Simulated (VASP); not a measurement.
# La (Pm-3m) in VASP: a series of runs

The runs below take La through single point, with PBE.

All numbers are computed with VASP 6.6.1; they aren't measurements. Logs are shortened: lines on timing, memory, paths and dates and some standing lists are left out, and cuts for length are marked.

## 1. The cell of the first run

The structure is cubic, space group Pm-3m (No. 221). Conventional cell: a = 3.317 Å, b = 3.317 Å, c = 3.317 Å, α = 90.00°, β = 90.00°, γ = 90.00°. La (site symmetry m-3m) has 6 La at 3.32 Å within 4.4 Å.

This isn't the form of La at room conditions, which is double hcp.

## 2. Single point, PBE

INCAR reads:

```
SYSTEM = La
  ALGO = Normal
  EDIFF = 1E-6
  ENCUT = 520
  GGA = PE
  ISIF = 2
  ISMEAR = -1
  LASPH = .True.
  LCHARG = .False.
  LREAL = .False.
  LWAVE = .False.
  NBANDS = 12
  NELM = 80
  PREC = Accurate
  SIGMA = 0.08
```

KPOINTS reads:

```
k-points
0
Gamma
  11 11 11
  0 0 0
```

POSCAR reads:

```
La
1.0
    3.3166732306      0.0000000000      0.0000000000
    0.0000000000      3.3166732306      0.0000000000
    0.0000000000      0.0000000000      3.3166732306
La
1
Direct
    0.0000000000      0.0000000000      0.0000000000
```

Potentials or basis: VASP PAW PBE potentials, release 64 (La).

Command:

```
$ cat potpaw_PBE.64/La/POTCAR > POTCAR
$ mpirun -np 1 vasp_std > vasp.out
```

OUTCAR:

```text
SYSTEM = La
   EDIFF = 1E-6
   ENCUT = 520
   GGA = PE
   ISIF = 2
   ISMEAR = -1
   LASPH = .True.
   LREAL = .False.
   NELM = 80
   PREC = Accurate

 ion  position               nearest neighbor table
   1  0.000  0.000  0.000-

  LATTYP: Found a simple cubic cell.
 ALAT       =     3.3166732306

  Lattice vectors:

 A1 = (   3.3166732306,   0.0000000000,   0.0000000000)
 A2 = (   0.0000000000,   3.3166732306,   0.0000000000)
 A3 = (   0.0000000000,   0.0000000000,   3.3166732306)

Analysis of symmetry for initial positions (statically):
=====================================================================
 Subroutine PRICEL returns:
 Original cell was already a primitive cell.

 Routine SETGRP: Setting up the symmetry group for a
 simple cubic supercell.

 Subroutine GETGRP returns: Found 48 space group operations
 (whereof 48 operations were pure point group operations)
 out of a pool of 48 trial point group operations.

The static configuration has the point symmetry O_h .

Analysis of symmetry for dynamics (positions and initial velocities):
=====================================================================
 Subroutine PRICEL returns:
 Original cell was already a primitive cell.

 Routine SETGRP: Setting up the symmetry group for a
 simple cubic supercell.

 Subroutine GETGRP returns: Found 48 space group operations
 (whereof 48 operations were pure point group operations)
 out of a pool of 48 trial point group operations.

The dynamic configuration has the point symmetry O_h .

 Subroutine INISYM returns: Found 48 space group operations
 (whereof 48 operations are pure point group operations),
 and found     1 'primitive' translations

----------------------------------------------------------------------------------------

                                     Primitive cell

  volume of cell :      36.4845

  direct lattice vectors                    reciprocal lattice vectors
     3.316673231  0.000000000  0.000000000     0.301506941  0.000000000  0.000000000
     0.000000000  3.316673231  0.000000000     0.000000000  0.301506941  0.000000000
     0.000000000  0.000000000  3.316673231     0.000000000  0.000000000  0.301506941

  length of vectors
     3.316673231  3.316673231  3.316673231     0.301506941  0.301506941  0.301506941

  position of ions in fractional coordinates (direct lattice)
     0.000000000  0.000000000  0.000000000

  ion indices of the primitive-cell ions
   primitive index   ion index
                 1           1

----------------------------------------------------------------------------------------

 KPOINTS: k-points

Automatic generation of k-mesh.
 Grid dimensions read from file:
 generate k-points for:   11   11   11

 Generating k-lattice:

  Cartesian coordinates                     Fractional coordinates (reciprocal lattice)
     0.027409722  0.000000000  0.000000000     0.090909091  0.000000000  0.000000000
     0.000000000  0.027409722  0.000000000     0.000000000  0.090909091  0.000000000
     0.000000000  0.000000000  0.027409722     0.000000000  0.000000000  0.090909091

  Length of vectors
     0.027409722  0.027409722  0.027409722

  Shift w.r.t. Gamma in fractional coordinates (k-lattice)
     0.000000000  0.000000000  0.000000000

 Subroutine IBZKPT returns following result:
 ===========================================

 Found     56 irreducible k-points:

 Following reciprocal coordinates:
            Coordinates               Weight
  0.000000  0.000000  0.000000      1.000000
  0.090909  0.000000  0.000000      6.000000
  0.181818  0.000000  0.000000      6.000000
  0.272727  0.000000  0.000000      6.000000
  0.363636  0.000000  0.000000      6.000000
  0.454545  0.000000  0.000000      6.000000
[... 16 lines left out ...]
  0.181818  0.090909  0.090909     24.000000
  0.272727  0.090909  0.090909     24.000000
 [... further k-points ...]
   k-points           NKPTS =     56   k-points in BZ     NKDIM =     56   number of bands    NBANDS=     12
   number of dos      NEDOS =    301   number of ions     NIONS =      1
   total plane-waves  NPLWV =  21952
   dimension x,y,z NGX =    28 NGY =   28 NGZ =   28
   dimension x,y,z NGXF=    56 NGYF=   56 NGZF=   56
   ions per type =               1
   NGX,Y,Z   is equivalent  to a cutoff of  14.03, 14.03, 14.03 a.u.
   NGXF,Y,Z  is equivalent  to a cutoff of  28.07, 28.07, 28.07 a.u.
 SYSTEM =  La
   PREC   = accura    normal or accurate (medium, high low for compatibility)
   ISTART =      0    job   : 0-new  1-cont  2-samecut
   ICHARG =      2    charge: 1-file 2-atom 10-const
   ISPIN  =      1    spin polarized calculation?
   LNONCOLLINEAR =      F non collinear calculations
   LSORBIT =      F    spin-orbit coupling
   LASPH  =      T    aspherical Exc in radial PAW
   ENCUT  =  520.0 eV  38.22 Ry    6.18 a.u.   6.17  6.17  6.17*2*pi/ulx,y,z
   NELM   =     80;   NELMIN=  2; NELMDL= -5     # of ELM steps
   EDIFF  = 0.1E-05   stopping-criterion for ELM
   LREAL  =      F    real-space projection
   EDIFFG = 0.1E-04   stopping-criterion for IOM
   NSW    =      0    number of steps for IOM
   IBRION =     -1    ionic relax: 0-MD 1-quasi-New 2-CG
   NFREE  =      0    steps in history (QN), initial steepest desc. (CG)
   ISIF   =      2    stress and relaxation
   ISYM   =      2    0-nonsym 1-usesym 2-fastsym
   POTIM  = 0.5000    time-step for ionic-motion
   TEBEG  =    0.0;   TEEND  =   0.0 temperature during run
   PSTRESS=    0.0 pullay stress
   NELECT =      11.0000    total number of electrons
   NUPDOWN=      -1.0000    fix difference up-down
   EMIN   =  10.00;   EMAX   =-10.00  energy-range for DOS
   EFERMI =   0.00;   METHOD = LEGACY
   ISMEAR =    -1;   SIGMA  =   0.08  broadening in eV -4-tet -1-fermi 0-gaus
   EFERMI_NEDOS =   21; number of points for ismear=-14 and -15
   IALGO  =     38    algorithm
   IMIX   =      4    mixing-type and parameters
     AMIX     =   0.40;   BMIX     =  1.00
     AMIX_MAG =   1.60;   BMIX_MAG =  1.00
  volume/ion in A,a.u.               =      36.48       246.21
  Fermi-wavevector in a.u.,A,eV,Ry     =   1.097749  2.074445 16.395739  1.205053
  Thomas-Fermi vector in A             =   2.234114
   LORBIT       =      0    0 simple, 1 ext, 2 COOP (PROOUT), +10 PAW based schemes
   GGA     = PE    functional components
   LHFCALC =     F    Hartree Fock is set to
   AEXX    =    0.0000 exact exchange contribution
   IVDW    =     0    specifies the selected vdW correction
   LEPSILON=     F    determine dielectric tensor
   LRPA    =     F    only Hartree local field effects (RPA)
 non-spin polarized calculation
  energy-cutoff  :      520.00
  volume of cell :       36.48
 maximum number of plane-waves:      1021
 NGX is ok and might be reduce to    28

 number of electron      10.9999999 magnetization

 Free energy of the ion-electron system (eV)
  ---------------------------------------------------
  ext. energy  EPLUGINS =         0.00000000
  ---------------------------------------------------
  free energy    TOTEN  =        -4.39781669 eV

  energy without entropy =       -4.34937815  energy(sigma->0) =       -4.37359742

 E-fermi :   7.8853     XC(G=0):  -9.5768

 val. band max:        7.8812008442   @ k =   0.4545   0.2727   0.0000
 cond. band min:       7.8966046300   @ k =   0.4545   0.4545   0.2727
 fundamental gap:      0.0154037859
 Fermi energy:         7.8852837616

 k-point     1 :       0.0000    0.0000    0.0000
  band No.  band energies     occupation
      1     -25.2072      2.00000
      2      -7.9097      2.00000
      3      -7.9097      2.00000
      4      -7.9097      2.00000
      5       5.0537      2.00000
      6       6.7651      2.00000
      7       6.7651      2.00000
      8       9.7983      0.00000
      9       9.7983      0.00000
     10       9.7983      0.00000
     11      10.0068      0.00000
     12      10.0068      0.00000

 k-point     2 :       0.0909    0.0000    0.0000
  band No.  band energies     occupation
      1     -25.1886      2.00000
      2      -8.0915      2.00000
      3      -7.8943      2.00000
      4      -7.8943      2.00000
      5       5.2499      2.00000
      6       6.8168      2.00000
      7       7.0306      1.99995
      8       9.7726      0.00000
      9       9.8079      0.00000
     10       9.8079      0.00000
     11       9.9702      0.00000
     12      10.0131      0.00000

 k-point     3 :       0.1818    0.0000    0.0000
  band No.  band energies     occupation
      1     -25.1381      2.00000
      2      -8.5491      2.00000
      3      -7.8524      2.00000
      4      -7.8524      2.00000
      5       5.6918      2.00000
      6       6.9638      1.99998
      7       7.8361      1.29818
      8       9.6960      0.00000
      9       9.8353      0.00000
     10       9.8353      0.00000
     11       9.8388      0.00000
     12      10.0347      0.00000
[... 286 lines left out ...]
 k-point    23 :       0.1818    0.0909    0.0909
  band No.  band energies     occupation
      1     -25.1013      2.00000
      2      -8.5130      2.00000
      3      -8.0229      2.00000
      4      -8.0049      2.00000
      5       6.1115      2.00000
      6       7.3545      1.99738
      7       7.9527      0.60174
      8       9.6316      0.00000
      9       9.6705      0.00000
     10       9.8125      0.00000
     11       9.8691      0.00000
     12      10.1006      0.00000

 k-point    24 :       0.2727    0.0909    0.0909
  band No.  band energies     occupation
      1     -25.0342      2.00000
      2      -9.0543      2.00000
      3      -7.9637      2.00000
      4      -7.9468      2.00000
      5       6.6001      2.00000
      6       7.5580      1.96711
      7       8.8740      0.00001
      8       9.4648      0.00000
      9       9.4744      0.00000
     10       9.8218      0.00000
     11       9.9110      0.00000
     12      10.1589      0.00000

 [... further k-points ...]

------------------------ aborting loop because EDIFF is reached ----------------------------------------

  FORCE on cell =-STRESS in cart. coord.  units (eV):
  Direction    XX          YY          ZZ          XY          YZ          ZX
  --------------------------------------------------------------------------------------
  -------------------------------------------------------------------------------------
  Total        0.0362582      0.0362582      0.0362582     -0.0000000     -0.0000000      0.0000000
  in kB        1.5922401      1.5922401      1.5922401     -0.0000000     -0.0000000      0.0000000
  external PRESSURE =       1.5922401 kB  Pullay stress =       0.0000000 kB

 VOLUME and BASIS-vectors are now :
 -----------------------------------------------------------------------------
  energy-cutoff  :      520.00
  volume of cell :       36.48
      direct lattice vectors                 reciprocal lattice vectors
     3.316673231  0.000000000  0.000000000     0.301506941  0.000000000  0.000000000
     0.000000000  3.316673231  0.000000000     0.000000000  0.301506941  0.000000000
     0.000000000  0.000000000  3.316673231     0.000000000  0.000000000  0.301506941

 POSITION                                       TOTAL-FORCE (eV/Angst)
 -----------------------------------------------------------------------------------
      0.00000      0.00000      0.00000         0.000000      0.000000      0.000000
 -----------------------------------------------------------------------------------
    total drift:                               -0.000000      0.000000     -0.000000

  FREE ENERGIE OF THE ION-ELECTRON SYSTEM (eV)
  ---------------------------------------------------
  free  energy   TOTEN  =        -4.3978166934 eV

  energy  without entropy=       -4.3493781486  energy(sigma->0) =       -4.37359742
```

It took 41 s on 1 thread of Oxide Virtual Turin-like, shared host; peak memory 0.15 GiB.

What came out:

| Quantity | Value |
| --- | --- |
| Free energy | -4.3978 eV |
| Pressure | 0.2 GPa |
| Band gap on the k mesh | zero (an odd number of electrons rules out a gap without spin polarisation) |

Caveat: spin-orbit coupling is left out, which moves the levels of the heavy elements.

## 3. Single point, PBE

INCAR reads:

```
PREC = Accurate
ENCUT = 520
EDIFF = 1E-7
ISMEAR = -1
SIGMA = 0.08
LREAL = F
LASPH = T
NELM = 100
ALGO = Normal
ISIF = 2
LWAVE = F
LCHARG = T
GGA = PE
LELF = T
LVHAR = T
NBANDS = 12
```

KPOINTS reads:

```
regular mesh
0
Gamma
  11 11 11
```

POSCAR is that of step 2.

Potentials or basis: VASP PAW PBE potentials, release 64 (La).

Command:

```
$ cat potpaw_PBE.64/La/POTCAR > POTCAR
$ mpirun -np 1 vasp_std > vasp.out
```

It took 53 s on 1 thread of Oxide Virtual Turin-like, shared host; peak memory 0.15 GiB.

It converged, with:

| Item | Value |
| --- | --- |
| Free energy | -4.3978 eV |
| Pressure | 0.2 GPa |
| Band gap on the k mesh | zero (an odd number of electrons rules out a gap without spin polarisation) |

Levels at points of the mesh, in eV from the Fermi level:
```csv
k point,band 4,band 5,band 6,band 7,band 8,band 9
"(0.00, 0.00, 0.00)",-15.80,-2.83,-1.12,-1.12,1.91,1.91
```

Caveat: spin-orbit coupling is left out, which moves the levels of the heavy elements.
